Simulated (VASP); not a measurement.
# TiC (Fm-3m) in VASP: notebook, part 2 of 2

VASP 6.6.1. Earlier steps stand in the parts before.

**3. Single point, LDA**

Contents of POSCAR:

```
TiC
1.0
    0.0000000000      2.1303901212      2.1303901212
    2.1303901212      0.0000000000      2.1303901212
    2.1303901212      2.1303901212      0.0000000000
Ti C
1 1
Direct
    0.0000000000      0.0000000000      0.0000000000
    0.5000000000      0.5000000000      0.5000000000
```

Contents of INCAR.step1:

```
PREC = Accurate
ENCUT = 520
EDIFF = 1E-6
ISMEAR = 0
SIGMA = 0.1
LREAL = F
LASPH = T
NELM = 120
ALGO = Normal
ISIF = 2
LWAVE = F
LCHARG = T
LMAXMIX = 4
GGA = CA
NBANDS = 15
GGA_COMPAT = F
NEDOS = 2001
LORBIT = 11
```

Contents of KPOINTS.step1:

```
regular mesh
0
Gamma
  16 16 16
```

Contents of INCAR.step2:

```
PREC = Accurate
ENCUT = 520
EDIFF = 1E-6
ISMEAR = -5
SIGMA = 0.1
LREAL = F
LASPH = T
NELM = 120
ALGO = Normal
ISIF = 2
LWAVE = F
LCHARG = F
LMAXMIX = 4
GGA = CA
LORBIT = 10
NBANDS = 15
NEDOS = 2001
ICHARG = 11
GGA_COMPAT = F
```

Contents of KPOINTS.step2:

```
regular mesh
0
Gamma
  24 24 24
```

Potentials or basis: VASP PAW LDA potentials, release 64 (Ti_sv, C).

Command:

```
$ cat potpaw_LDA.64/Ti_sv/POTCAR potpaw_LDA.64/C/POTCAR > POTCAR
$ cp INCAR.step1 INCAR
$ cp KPOINTS.step1 KPOINTS
$ mpirun -np 1 vasp_std > vasp.out
$ cp INCAR.step2 INCAR
$ cp KPOINTS.step2 KPOINTS
$ mpirun -np 1 vasp_std > vasp.out
```

OUTCAR:

```text
PREC = Accurate
   ENCUT = 520
   EDIFF = 1E-6
   ISMEAR = -5
   LREAL = F
   LASPH = T
   NELM = 120
   ISIF = 2
   GGA = CA
   LORBIT = 10
   ICHARG = 11

 ion  position               nearest neighbor table
   1  0.000  0.000  0.000-   2 2.13   2 2.13   2 2.13   2 2.13   2 2.13   2 2.13
   2  0.500  0.500  0.500-   1 2.13   1 2.13   1 2.13   1 2.13   1 2.13   1 2.13

  LATTYP: Found a face centered cubic cell.
 ALAT       =     4.2607802424

  Lattice vectors:

 A1 = (   0.0000000000,   2.1303901212,   2.1303901212)
 A2 = (   2.1303901212,   0.0000000000,   2.1303901212)
 A3 = (   2.1303901212,   2.1303901212,   0.0000000000)

Analysis of symmetry for initial positions (statically):
=====================================================================
 Subroutine PRICEL returns:
 Original cell was already a primitive cell.

 Routine SETGRP: Setting up the symmetry group for a
 face centered cubic supercell.

 Subroutine GETGRP returns: Found 48 space group operations
 (whereof 48 operations were pure point group operations)
 out of a pool of 48 trial point group operations.

The static configuration has the point symmetry O_h .

Analysis of symmetry for dynamics (positions and initial velocities):
=====================================================================
 Subroutine PRICEL returns:
 Original cell was already a primitive cell.

 Routine SETGRP: Setting up the symmetry group for a
 face centered cubic supercell.

 Subroutine GETGRP returns: Found 48 space group operations
 (whereof 48 operations were pure point group operations)
 out of a pool of 48 trial point group operations.

The dynamic configuration has the point symmetry O_h .

 Subroutine INISYM returns: Found 48 space group operations
 (whereof 48 operations are pure point group operations),
 and found     1 'primitive' translations

----------------------------------------------------------------------------------------

[... 130 lines left out ...]

 number of electron      16.0000003 magnetization

 Free energy of the ion-electron system (eV)
  ---------------------------------------------------
  ext. energy  EPLUGINS =         0.00000000
  ---------------------------------------------------
  free energy    TOTEN  =       -20.53891572 eV

  energy without entropy =      -20.53891572  energy(sigma->0) =      -20.53891572

 E-fermi :   9.8351     XC(G=0): -13.2319

 val. band max:        9.8647663666   @ k =   0.5000   0.5000   0.0000
 cond. band min:       9.7310563741   @ k =   0.1667   0.1667   0.0000
 fundamental gap:     -0.1337099924
 Fermi energy:         9.8350983564

 k-point     1 :       0.0000    0.0000    0.0000
  band No.  band energies     occupation
      1     -45.9105      2.00000
      2     -22.2867      2.00000
      3     -22.2867      2.00000
      4     -22.2867      2.00000
      5      -2.6060      2.00000
      6      10.4750      0.00000
      7      10.4750      0.00000
      8      10.4750      0.00000
      9      11.5797      0.00000
     10      11.5797      0.00000
     11      11.5797      0.00000
     12      11.6466      0.00000
     13      11.6466      0.00000
     14      21.1772      0.00000
[... 401 lines left out ...]
      2     -22.8828      2.00000
      3     -22.3480      2.00000
      4     -22.3475      2.00000
      5       0.9079      2.00000
      6       4.1042      2.00000
      7       6.8055      2.00000
      8       6.8843      2.00000
      9      12.7133      0.00000
     10      12.8746      0.00000
     11      14.0324      0.00000
     12      18.1188      0.00000
     13      18.2381      0.00000
     14      18.9265      0.00000
     15      25.3366      0.00000

 [... further k-points ...]

------------------------ aborting loop because EDIFF is reached ----------------------------------------

  FORCE on cell =-STRESS in cart. coord.  units (eV):
  Direction    XX          YY          ZZ          XY          YZ          ZX
  --------------------------------------------------------------------------------------
  -------------------------------------------------------------------------------------
  Total        0.0757142      0.0757142      0.0757142      0.0000000      0.0000000     -0.0000000
  in kB        6.2730758      6.2730758      6.2730758      0.0000000      0.0000000     -0.0000000
  external PRESSURE =       6.2730758 kB  Pullay stress =       0.0000000 kB

 VOLUME and BASIS-vectors are now :
 -----------------------------------------------------------------------------
  energy-cutoff  :      520.00
  volume of cell :       19.34
      direct lattice vectors                 reciprocal lattice vectors
     0.000000000  2.130390121  2.130390121    -0.234698798  0.234698798  0.234698798
     2.130390121  0.000000000  2.130390121     0.234698798 -0.234698798  0.234698798
     2.130390121  2.130390121  0.000000000     0.234698798  0.234698798 -0.234698798

 POSITION                                       TOTAL-FORCE (eV/Angst)
 -----------------------------------------------------------------------------------
      0.00000      0.00000      0.00000        -0.000000      0.000000      0.000000
      2.13039      2.13039      2.13039         0.000000     -0.000000     -0.000000
 -----------------------------------------------------------------------------------
    total drift:                                0.000000     -0.000000     -0.000000

  FREE ENERGIE OF THE ION-ELECTRON SYSTEM (eV)
  ---------------------------------------------------
  free  energy   TOTEN  =       -20.5389157186 eV

  energy  without entropy=      -20.5389157186  energy(sigma->0) =      -20.53891572

 total charge

# of ion       s       p       d       tot
------------------------------------------
    1        2.212   6.276   2.044  10.532
    2        0.893   1.529   0.000   2.422
--------------------------------------------------
tot          3.105   7.805   2.044  12.954
```

OUTCAR.step1:

```text
PREC = Accurate
   ENCUT = 520
   EDIFF = 1E-6
   ISMEAR = 0
   LREAL = F
   LASPH = T
[... 657 lines left out ...]
    total drift:                                0.000000     -0.000000     -0.000000

  FREE ENERGIE OF THE ION-ELECTRON SYSTEM (eV)
  ---------------------------------------------------
  free  energy   TOTEN  =       -20.5391239458 eV

  energy  without entropy=      -20.5372870059  energy(sigma->0) =      -20.53820548

 total charge

# of ion       s       p       d       tot
------------------------------------------
    1        2.212   6.276   2.044  10.532
    2        0.893   1.529   0.000   2.422
--------------------------------------------------
tot          3.105   7.805   2.044  12.954
```

OSZICAR.step1:

```text
N       E                     dE             d eps       ncg     rms          rms(c)
DAV:   1     0.112616639885E+03    0.11262E+03   -0.80423E+03  4357   0.128E+03
DAV:   2    -0.188410178156E+02   -0.13146E+03   -0.12316E+03  4707   0.331E+02
DAV:   3    -0.257340452623E+02   -0.68930E+01   -0.67885E+01  5592   0.750E+01
DAV:   4    -0.259701324561E+02   -0.23609E+00   -0.23585E+00  5547   0.124E+01
DAV:   5    -0.259758493098E+02   -0.57169E-02   -0.57136E-02  5536   0.174E+00    0.195E+01
DAV:   6    -0.211526740970E+02    0.48232E+01   -0.11504E+01  6234   0.566E+01    0.680E+00
DAV:   7    -0.205790193880E+02    0.57365E+00   -0.20149E+00  5124   0.205E+01    0.535E+00
DAV:   8    -0.205478616600E+02    0.31158E-01   -0.11726E-01  4965   0.381E+00    0.315E+00
DAV:   9    -0.205422612051E+02    0.56005E-02   -0.74132E-02  5731   0.313E+00    0.774E-01
DAV:  10    -0.205404749351E+02    0.17863E-02   -0.96708E-03  5765   0.139E+00    0.561E-01
DAV:  11    -0.205391623547E+02    0.13126E-02   -0.25436E-03  5015   0.723E-01    0.112E-01
DAV:  12    -0.205391322775E+02    0.30077E-04   -0.25257E-04  4973   0.178E-01    0.418E-02
DAV:  13    -0.205391242388E+02    0.80388E-05   -0.16559E-05  5442   0.360E-02    0.661E-03
DAV:  14    -0.205391239458E+02    0.29296E-06   -0.43208E-07  3476   0.604E-03
   1 F= -.20539124E+02 E0= -.20538205E+02  d E =-.183694E-02
```

It took 65 s on 1 thread of Intel Xeon 8481C, shared host; peak memory 0.23 GiB.

Results:

| Property | Result |
| --- | --- |
| Valence electrons inside the program's atomic spheres | Ti 10.53; C 2.42 |
